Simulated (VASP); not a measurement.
# GdMn (Pm-3m) in VASP: further runs, part 2 of 2

VASP 6.6.1.

### Step 3. Single point, r2SCAN, collinear spin, ferrimagnetic start

POSCAR

```
GdMn
1.0
    3.6371248547      0.0000000000      0.0000000000
    0.0000000000      3.6371248547      0.0000000000
    0.0000000000      0.0000000000      3.6371248547
Gd Mn
1 1
Direct
    0.0000000000      0.0000000000      0.0000000000
    0.5000000000      0.5000000000      0.5000000000
```

INCAR.step1

```
PREC     = Accurate       # precision mode
ENCUT    = 520            # plane-wave cutoff, eV
ISMEAR   = 0              # smearing method
SIGMA    = 0.05           # smearing width, eV
LREAL    = F              # projectors in reciprocal space
LASPH    = T              # aspherical terms in the spheres
NELM     = 150            # most SCF steps
ISPIN    = 2              # spin polarisation
MAGMOM   = 7 -3.5         # initial moments
LMAXMIX  = 6              # l up to which the mixer works
NBANDS   = 26             # bands
GGA      = PE             # functional
ALGO     = Normal         # electronic algorithm
EDIFF    = 1E-4           # SCF threshold, eV
LWAVE    = T              # write WAVECAR
LCHARG   = F              # write CHGCAR
```

INCAR.step2

```
PREC     = Accurate       # precision mode
ENCUT    = 520            # plane-wave cutoff, eV
EDIFF    = 1E-7           # SCF threshold, eV
ISMEAR   = 0              # smearing method
SIGMA    = 0.05           # smearing width, eV
LREAL    = F              # projectors in reciprocal space
LASPH    = T              # aspherical terms in the spheres
NELM     = 150            # most SCF steps
ALGO     = Normal         # electronic algorithm
ISIF     = 2              # what is computed and relaxed
LWAVE    = F              # write WAVECAR
LCHARG   = F              # write CHGCAR
ISPIN    = 2              # spin polarisation
MAGMOM   = 7 -3.5         # initial moments
LORBIT   = 11             # projections on sites
LMAXMIX  = 6              # l up to which the mixer works
METAGGA  = R2SCAN         # meta-GGA
LMIXTAU  = T            
NBANDS   = 26             # bands
ISTART   = 1
```

KPOINTS

```
Automatic mesh
0
Gamma
  10 10 10
```

Potentials or basis: VASP PAW PBE potentials, release 64 (Gd, Mn_pv).

On the command line:

```sh
> cat potpaw_PBE.64/Gd/POTCAR potpaw_PBE.64/Mn_pv/POTCAR > POTCAR
> cp INCAR.step1 INCAR
> mpirun -np 1 vasp_std > vasp.out
> cp INCAR.step2 INCAR
> mpirun -np 1 vasp_std > vasp.out
```

OUTCAR:

```text
PREC = Accurate
   ENCUT = 520
   EDIFF = 1E-7
   ISMEAR = 0
   LREAL = F
   LASPH = T
   NELM = 150
   ISIF = 2
   ISPIN = 2
   LORBIT = 11
   METAGGA = R2SCAN
   ISTART = 1

 ion  position               nearest neighbor table
   1  0.000  0.000  0.000-   2 3.15   2 3.15   2 3.15   2 3.15   2 3.15   2 3.15   2 3.15   2 3.15

   2  0.500  0.500  0.500-   1 3.15   1 3.15   1 3.15   1 3.15   1 3.15   1 3.15   1 3.15   1 3.15

  LATTYP: Found a simple cubic cell.
 ALAT       =     3.6371248547

  Lattice vectors:

 A1 = (   3.6371248547,   0.0000000000,   0.0000000000)
 A2 = (   0.0000000000,   3.6371248547,   0.0000000000)
 A3 = (   0.0000000000,   0.0000000000,   3.6371248547)

Analysis of symmetry for initial positions (statically):
=====================================================================
 Subroutine PRICEL returns:
 Original cell was already a primitive cell.

 Routine SETGRP: Setting up the symmetry group for a
 simple cubic supercell.

[... 888 lines left out ...]
 spin component 2

 k-point     1 :       0.0000    0.0000    0.0000
  band No.  band energies     occupation
      1     -48.4316      1.00000
      2     -48.4316      1.00000
      3     -48.4316      1.00000
      4     -38.6012      1.00000
      5     -16.2579      1.00000
      6     -16.2579      1.00000
[... 685 lines left out ...]
     25       9.7569      0.00000
     26      11.1333      0.00000

 [... further k-points ...]
[... 5 lines left out ...]
  --------------------------------------------------------------------------------------
  -------------------------------------------------------------------------------------
  Total       -0.0057379     -0.0057379     -0.0057379      0.0000000      0.0000000      0.0000000
  in kB       -0.1910701     -0.1910701     -0.1910701      0.0000000      0.0000000      0.0000000
  external PRESSURE =      -0.1910701 kB  Pullay stress =       0.0000000 kB

 VOLUME and BASIS-vectors are now :
 -----------------------------------------------------------------------------
  energy-cutoff  :      520.00
  volume of cell :       48.11
      direct lattice vectors                 reciprocal lattice vectors
     3.637124855  0.000000000  0.000000000     0.274942445  0.000000000  0.000000000
     0.000000000  3.637124855  0.000000000     0.000000000  0.274942445  0.000000000
     0.000000000  0.000000000  3.637124855     0.000000000  0.000000000  0.274942445

 POSITION                                       TOTAL-FORCE (eV/Angst)
 -----------------------------------------------------------------------------------
      0.00000      0.00000      0.00000         0.000000      0.000000      0.000000
      1.81856      1.81856      1.81856         0.000000      0.000000      0.000000
 -----------------------------------------------------------------------------------
    total drift:                                0.000000      0.000000      0.000000

  FREE ENERGIE OF THE ION-ELECTRON SYSTEM (eV)
  ---------------------------------------------------
  free  energy   TOTEN  =       -55.9354084909 eV

  energy  without entropy=      -55.9339043971  energy(sigma->0) =      -55.93465644

 total charge

# of ion       s       p       d       f       tot
--------------------------------------------------
    1        2.067   5.616   0.603   6.936  15.224
    2        0.403   6.176   4.841   0.000  11.421
--------------------------------------------------
tot          2.471  11.793   5.445   6.936  26.645

 magnetization (x)

# of ion       s       p       d       f       tot
--------------------------------------------------
    1        0.013  -0.117   0.288   6.881   7.065
    2       -0.082   0.002  -3.977   0.000  -4.057
--------------------------------------------------
tot         -0.069  -0.115  -3.689   6.881   3.008
```

OSZICAR.step1:

```text
N       E                     dE             d eps       ncg     rms          rms(c)
DAV:   1     0.203111110552E+03    0.20311E+03   -0.13586E+04  8452   0.594E+03
DAV:   2     0.115760435966E+02   -0.19154E+03   -0.17218E+03  7682   0.541E+02
[... 13 lines left out ...]
DAV:  16    -0.203119723181E+02   -0.91504E-03   -0.77316E-03  9718   0.491E-01    0.119E+00
DAV:  17    -0.203114221590E+02    0.55016E-03   -0.22367E-03  7048   0.926E-01    0.451E-01
DAV:  18    -0.203116820057E+02   -0.25985E-03   -0.55166E-04  7350   0.170E-01    0.637E-01
DAV:  19    -0.203114995655E+02    0.18244E-03   -0.28406E-04  4374   0.236E-01    0.213E-01
DAV:  20    -0.203112906448E+02    0.20892E-03   -0.82757E-04  7982   0.591E-01    0.225E-01
DAV:  21    -0.203112741771E+02    0.16468E-04   -0.49703E-04  7236   0.443E-01
   1 F= -.20311274E+02 E0= -.20310033E+02  d E =-.248232E-02  mag=     3.7139
```

Wall time 7.7 min (1 thread of Intel Xeon Platinum 8488C (Sapphire Rapids), shared host); peak memory 0.28 GiB.

Results:

```
Free energy                                           : -55.9354 eV
Pressure                                              : 0.0 GPa
Net moment                                            : 3.66 μB per cell
Site moments                                          : Gd +7.07; Mn -4.06 μB
Valence electrons inside the program's atomic spheres : Gd 15.22; Mn 11.42
```

Levels at points of the mesh, in eV from the Fermi level:
Spin up:
| k point | band 15 | band 16 | band 17 | band 18 | band 19 | band 20 |
| --- | --- | --- | --- | --- | --- | --- |
| (0.00, 0.00, 0.00) | -5.41 | -2.12 | -2.12 | 1.45 | 1.45 | 1.45 |
| (0.50, 0.00, 0.00) | -3.62 | -2.75 | -0.25 | 0.32 | 1.53 | 1.53 |
| (0.50, 0.50, 0.00) | -3.32 | -1.99 | 0.18 | 0.18 | 0.44 | 0.44 |
| (0.50, 0.50, 0.50) | -1.81 | -1.81 | -1.81 | 0.57 | 0.57 | 0.57 |
Spin down:
| k point | band 11 | band 12 | band 13 | band 14 | band 15 | band 16 | band 17 | band 18 |
| --- | --- | --- | --- | --- | --- | --- | --- | --- |
| (0.00, 0.00, 0.00) | -3.39 | -3.39 | -3.39 | 1.68 | 1.68 | 1.68 | 1.71 | 1.71 |
| (0.50, 0.00, 0.00) | -3.47 | -3.33 | -2.42 | -1.92 | 1.69 | 1.70 | 1.73 | 1.78 |
| (0.50, 0.50, 0.00) | -3.69 | -2.95 | -1.92 | 0.76 | 0.76 | 1.65 | 1.73 | 1.73 |
| (0.50, 0.50, 0.50) | -2.94 | -2.94 | -1.19 | -1.19 | -1.19 | 0.66 | 1.76 | 1.76 |

Caveat: the PAW data sets were made with another functional, which shifts forces and pressure a little; spin-orbit coupling is left out, which moves the levels of the heavy elements; semilocal functionals describe open f shells poorly, which spoils levels, moments and volumes. The state reached can hang on the start; a lower one may exist.
